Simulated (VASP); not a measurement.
# Cd4SeS3 (Pm-3m) in VASP: single point with PBE

Aim: the single point of Cd4SeS3 with PBE.

Program: VASP 6.6.1. These are calculated values, not measurements. Logs are shortened: lines on timing, memory, paths and dates and some standing lists are left out, and cuts for length are marked.

**1. The cell of the first run**

It takes space group Pm-3m (No. 221, cubic). The conventional cell has a = 5.648 Å, b = 5.648 Å, c = 5.648 Å, α = 90.00°, β = 90.00°, γ = 90.00°. Within 3.7 Å of Cd (site symmetry 4/mmm) lie 2 Cd at 2.82 Å and 4 S at 2.82 Å. Within 3.7 Å of Cd (site symmetry m-3m) lie 6 Cd at 2.82 Å. Within 3.7 Å of Se (site symmetry m-3m) lie 6 S at 2.82 Å. Within 3.7 Å of S (site symmetry 4/mmm) lie 4 Cd at 2.82 Å and 2 Se at 2.82 Å.

The cell was generated, and may not be a known phase.

**2. Single point, PBE**

The input, INCAR:

```
SYSTEM = Cd4SeS3
  ALGO = Normal
  EDIFF = 1E-6
  ENCUT = 500
  GGA = PE
  GGA_COMPAT = .False.
  ISIF = 2
  ISMEAR = 0
  LASPH = .True.
  LCHARG = .True.
  LELF = .True.
  LREAL = .False.
  LVHAR = .True.
  LWAVE = .False.
  NBANDS = 46
  NELM = 120
  PREC = Accurate
  SIGMA = 0.15
```

The input, KPOINTS:

```
k-points
0
Gamma
  2 2 2
  0 0 0
```

The input, POSCAR:

```
Cd4SeS3
1.0
    5.6482231416      0.0000000000      0.0000000000
    0.0000000000      5.6482231416      0.0000000000
    0.0000000000      0.0000000000      5.6482231416
Cd Se S
4 1 3
Direct
    0.5000000000      0.0000000000      0.0000000000
    0.0000000000      0.5000000000      0.0000000000
    0.0000000000      0.0000000000      0.5000000000
    0.0000000000      0.0000000000      0.0000000000
    0.5000000000      0.5000000000      0.5000000000
    0.0000000000      0.5000000000      0.5000000000
    0.5000000000      0.0000000000      0.5000000000
    0.5000000000      0.5000000000      0.0000000000
```

Potentials or basis: VASP PAW PBE potentials, release 64 (Cd, Se, S).

Launch:

```bash
> cat potpaw_PBE.64/Cd/POTCAR potpaw_PBE.64/Se/POTCAR potpaw_PBE.64/S/POTCAR > POTCAR
> mpirun -np 1 vasp_std > vasp.out
```

OUTCAR:

```text
SYSTEM = Cd4SeS3
   EDIFF = 1E-6
   ENCUT = 500
   GGA = PE
   ISIF = 2
   ISMEAR = 0
   LASPH = .True.
   LREAL = .False.
   NELM = 120
   PREC = Accurate

 ion  position               nearest neighbor table
   1  0.500  0.000  0.000-   4 2.82   7 2.82   8 2.82   7 2.82   8 2.82   4 2.82
   2  0.000  0.500  0.000-   4 2.82   6 2.82   8 2.82   6 2.82   4 2.82   8 2.82
   3  0.000  0.000  0.500-   4 2.82   6 2.82   7 2.82   4 2.82   6 2.82   7 2.82
   4  0.000  0.000  0.000-   1 2.82   2 2.82   3 2.82   3 2.82   2 2.82   1 2.82
   5  0.500  0.500  0.500-
   6  0.000  0.500  0.500-   2 2.82   3 2.82   2 2.82   3 2.82
   7  0.500  0.000  0.500-   1 2.82   3 2.82   1 2.82   3 2.82
   8  0.500  0.500  0.000-   1 2.82   2 2.82   1 2.82   2 2.82

  LATTYP: Found a simple cubic cell.
 ALAT       =     5.6482231416

  Lattice vectors:

 A1 = (   5.6482231416,   0.0000000000,   0.0000000000)
 A2 = (   0.0000000000,   5.6482231416,   0.0000000000)
 A3 = (   0.0000000000,   0.0000000000,   5.6482231416)

Analysis of symmetry for initial positions (statically):
=====================================================================
 Subroutine PRICEL returns:
 Original cell was already a primitive cell.

 Routine SETGRP: Setting up the symmetry group for a
 simple cubic supercell.

 Subroutine GETGRP returns: Found 48 space group operations
 (whereof 48 operations were pure point group operations)
 out of a pool of 48 trial point group operations.

The static configuration has the point symmetry O_h .

Analysis of symmetry for dynamics (positions and initial velocities):
=====================================================================
 Subroutine PRICEL returns:
 Original cell was already a primitive cell.

 Routine SETGRP: Setting up the symmetry group for a
 simple cubic supercell.

 Subroutine GETGRP returns: Found 48 space group operations
 (whereof 48 operations were pure point group operations)
 out of a pool of 48 trial point group operations.

The dynamic configuration has the point symmetry O_h .

 Subroutine INISYM returns: Found 48 space group operations
 (whereof 48 operations are pure point group operations),
 and found     1 'primitive' translations

----------------------------------------------------------------------------------------

                                     Primitive cell

  volume of cell :     180.1920

  direct lattice vectors                    reciprocal lattice vectors
     5.648223142  0.000000000  0.000000000     0.177046830  0.000000000  0.000000000
     0.000000000  5.648223142  0.000000000     0.000000000  0.177046830  0.000000000
     0.000000000  0.000000000  5.648223142     0.000000000  0.000000000  0.177046830

  length of vectors
     5.648223142  5.648223142  5.648223142     0.177046830  0.177046830  0.177046830

  position of ions in fractional coordinates (direct lattice)
     0.500000000  0.000000000  0.000000000
     0.000000000  0.500000000  0.000000000
     0.000000000  0.000000000  0.500000000
     0.000000000  0.000000000  0.000000000
     0.500000000  0.500000000  0.500000000
     0.000000000  0.500000000  0.500000000
     0.500000000  0.000000000  0.500000000
     0.500000000  0.500000000  0.000000000

  ion indices of the primitive-cell ions
   primitive index   ion index
                 1           1
                 2           2
                 3           3
                 4           4
                 5           5
                 6           6
                 7           7
                 8           8

----------------------------------------------------------------------------------------

 KPOINTS: k-points

Automatic generation of k-mesh.
 Grid dimensions read from file:
 generate k-points for:    2    2    2

 Generating k-lattice:

  Cartesian coordinates                     Fractional coordinates (reciprocal lattice)
     0.088523415  0.000000000  0.000000000     0.500000000  0.000000000  0.000000000
     0.000000000  0.088523415  0.000000000     0.000000000  0.500000000  0.000000000
     0.000000000  0.000000000  0.088523415     0.000000000  0.000000000  0.500000000

  Length of vectors
     0.088523415  0.088523415  0.088523415

  Shift w.r.t. Gamma in fractional coordinates (k-lattice)
     0.000000000  0.000000000  0.000000000

 Subroutine IBZKPT returns following result:
 ===========================================

 Found      4 irreducible k-points:

 Following reciprocal coordinates:
            Coordinates               Weight
  0.000000  0.000000  0.000000      1.000000
  0.500000  0.000000  0.000000      3.000000
  0.500000  0.500000  0.000000      3.000000
  0.500000  0.500000  0.500000      1.000000
   k-points           NKPTS =      4   k-points in BZ     NKDIM =      4   number of bands    NBANDS=     46
   number of dos      NEDOS =    301   number of ions     NIONS =      8
   total plane-waves  NPLWV =  74088
   dimension x,y,z NGX =    42 NGY =   42 NGZ =   42
   dimension x,y,z NGXF=    84 NGYF=   84 NGZF=   84
   ions per type =               4   1   3
   NGX,Y,Z   is equivalent  to a cutoff of  12.36, 12.36, 12.36 a.u.
   NGXF,Y,Z  is equivalent  to a cutoff of  24.72, 24.72, 24.72 a.u.
 SYSTEM =  Cd4SeS3
   PREC   = accura    normal or accurate (medium, high low for compatibility)
   ISTART =      0    job   : 0-new  1-cont  2-samecut
   ICHARG =      2    charge: 1-file 2-atom 10-const
   ISPIN  =      1    spin polarized calculation?
   LNONCOLLINEAR =      F non collinear calculations
   LSORBIT =      F    spin-orbit coupling
   LASPH  =      T    aspherical Exc in radial PAW
   ENCUT  =  500.0 eV  36.75 Ry    6.06 a.u.  10.30 10.30 10.30*2*pi/ulx,y,z
   NELM   =    120;   NELMIN=  2; NELMDL= -5     # of ELM steps
   EDIFF  = 0.1E-05   stopping-criterion for ELM
   LREAL  =      F    real-space projection
   EDIFFG = 0.1E-04   stopping-criterion for IOM
   NSW    =      0    number of steps for IOM
   IBRION =     -1    ionic relax: 0-MD 1-quasi-New 2-CG
   NFREE  =      0    steps in history (QN), initial steepest desc. (CG)
   ISIF   =      2    stress and relaxation
   ISYM   =      2    0-nonsym 1-usesym 2-fastsym
   POTIM  = 0.5000    time-step for ionic-motion
   TEBEG  =    0.0;   TEEND  =   0.0 temperature during run
   PSTRESS=    0.0 pullay stress
   NELECT =      72.0000    total number of electrons
   NUPDOWN=      -1.0000    fix difference up-down
   EMIN   =  10.00;   EMAX   =-10.00  energy-range for DOS
   EFERMI =   0.00;   METHOD = LEGACY
   ISMEAR =     0;   SIGMA  =   0.15  broadening in eV -4-tet -1-fermi 0-gaus
   EFERMI_NEDOS =   21; number of points for ismear=-14 and -15
   IALGO  =     38    algorithm
   IMIX   =      4    mixing-type and parameters
     AMIX     =   0.40;   BMIX     =  1.00
     AMIX_MAG =   1.60;   BMIX_MAG =  1.00
  volume/ion in A,a.u.               =      22.52       152.00
  Fermi-wavevector in a.u.,A,eV,Ry     =   1.205796  2.278624 19.782107  1.453944
  Thomas-Fermi vector in A             =   2.341482
   LORBIT       =      0    0 simple, 1 ext, 2 COOP (PROOUT), +10 PAW based schemes
   GGA     = PE    functional components
   LHFCALC =     F    Hartree Fock is set to
   AEXX    =    0.0000 exact exchange contribution
   IVDW    =     0    specifies the selected vdW correction
   LEPSILON=     F    determine dielectric tensor
   LRPA    =     F    only Hartree local field effects (RPA)
 non-spin polarized calculation
 Gauss-broadening in eV      SIGMA  =   0.15
  energy-cutoff  :      500.00
  volume of cell :      180.19
 maximum number of plane-waves:      4632
 NGX is ok and might be reduce to    42

 number of electron      71.9999958 magnetization

 Free energy of the ion-electron system (eV)
  ---------------------------------------------------
  ext. energy  EPLUGINS =         0.00000000
  ---------------------------------------------------
  free energy    TOTEN  =       -19.43203207 eV

  energy without entropy =      -19.38645968  energy(sigma->0) =      -19.40924587

 E-fermi :   3.0740     XC(G=0): -10.0591

 val. band max:        3.0569715557   @ k =   0.5000   0.0000   0.0000
 cond. band min:       3.2082807892   @ k =   0.5000   0.5000   0.0000
 fundamental gap:      0.1513092335
 Fermi energy:         3.0740255339

 k-point     1 :       0.0000    0.0000    0.0000
  band No.  band energies     occupation
      1     -10.7355      2.00000
      2      -9.2453      2.00000
      3      -9.2453      2.00000
      4      -7.4523      2.00000
      5      -7.1015      2.00000
      6      -7.1015      2.00000
[... 38 lines left out ...]
     45       8.0431      0.00000
     46       8.0431      0.00000

 k-point     2 :       0.5000    0.0000    0.0000
  band No.  band energies     occupation
      1     -10.3970      2.00000
      2      -9.5103      2.00000
      3      -9.1128      2.00000
      4      -7.7147      2.00000
      5      -7.1001      2.00000
      6      -6.8535      2.00000
[... 38 lines left out ...]
     45       8.5185      0.00000
     46       9.6613      0.00000

 k-point     3 :       0.5000    0.5000    0.0000
  band No.  band energies     occupation
      1      -9.9795      2.00000
      2      -9.3795      2.00000
      3      -9.3795      2.00000
      4      -8.0737      2.00000
      5      -6.9957      2.00000
      6      -6.5389      2.00000
[... 38 lines left out ...]
     45       8.7380      0.00000
     46       9.3460      0.00000

 k-point     4 :       0.5000    0.5000    0.5000
  band No.  band energies     occupation
      1      -9.2504      2.00000
      2      -9.2504      2.00000
      3      -9.2504      2.00000
      4      -9.1642      2.00000
      5      -6.5323      2.00000
      6      -6.5323      2.00000
[... 38 lines left out ...]
     45       8.0721      0.00000
     46       8.0721      0.00000

------------------------ aborting loop because EDIFF is reached ----------------------------------------

  FORCE on cell =-STRESS in cart. coord.  units (eV):
  Direction    XX          YY          ZZ          XY          YZ          ZX
  --------------------------------------------------------------------------------------
  -------------------------------------------------------------------------------------
  Total       -0.4571069     -0.4571069     -0.4571069     -0.0000000     -0.0000000      0.0000000
  in kB       -4.0643657     -4.0643657     -4.0643657     -0.0000000     -0.0000000      0.0000000
  external PRESSURE =      -4.0643657 kB  Pullay stress =       0.0000000 kB

 VOLUME and BASIS-vectors are now :
 -----------------------------------------------------------------------------
  energy-cutoff  :      500.00
  volume of cell :      180.19
      direct lattice vectors                 reciprocal lattice vectors
     5.648223142  0.000000000  0.000000000     0.177046830  0.000000000  0.000000000
     0.000000000  5.648223142  0.000000000     0.000000000  0.177046830  0.000000000
     0.000000000  0.000000000  5.648223142     0.000000000  0.000000000  0.177046830

 POSITION                                       TOTAL-FORCE (eV/Angst)
 -----------------------------------------------------------------------------------
      2.82411      0.00000      0.00000         0.000000      0.000000      0.000000
      0.00000      2.82411      0.00000         0.000000      0.000000      0.000000
      0.00000      0.00000      2.82411         0.000000      0.000000      0.000000
      0.00000      0.00000      0.00000         0.000000      0.000000      0.000000
      2.82411      2.82411      2.82411         0.000000      0.000000      0.000000
      0.00000      2.82411      2.82411         0.000000      0.000000      0.000000
      2.82411      0.00000      2.82411         0.000000      0.000000      0.000000
      2.82411      2.82411      0.00000         0.000000      0.000000      0.000000
 -----------------------------------------------------------------------------------
    total drift:                                0.000000      0.000000     -0.000000

  FREE ENERGIE OF THE ION-ELECTRON SYSTEM (eV)
  ---------------------------------------------------
  free  energy   TOTEN  =       -19.4320320667 eV

  energy  without entropy=      -19.3864596769  energy(sigma->0) =      -19.40924587
```

It took 43 s on 1 thread of Intel Xeon 8481C, shared host; peak memory 0.26 GiB.

Results:

```yaml
Free_energy: -19.4320 eV
Pressure: -0.4 GPa
Band_gap_on_the_k_mesh: zero (bands 36 and 37 overlap by 0.90 eV)
```

Levels at points of the mesh, in eV from the Fermi level:
| k point | band 34 | band 35 | band 36 | band 37 | band 38 | band 39 |
| --- | --- | --- | --- | --- | --- | --- |
| (0.00, 0.00, 0.00) | -2.65 | -0.54 | -0.54 | 1.28 | 1.28 | 1.28 |
| (0.50, 0.00, 0.00) | -1.60 | -1.53 | -0.02 | 0.78 | 0.78 | 2.23 |
| (0.50, 0.50, 0.00) | -1.15 | -0.86 | -0.86 | 0.13 | 0.97 | 0.97 |
| (0.50, 0.50, 0.50) | -1.05 | -0.92 | -0.92 | -0.92 | 1.95 | 1.95 |

Caveat: the k points lie up to 0.56 Å⁻¹ apart, too coarse for converged energies and pressures of a metal.

The gap in the log of VASP goes by the Fermi energy; the results here count the filled bands.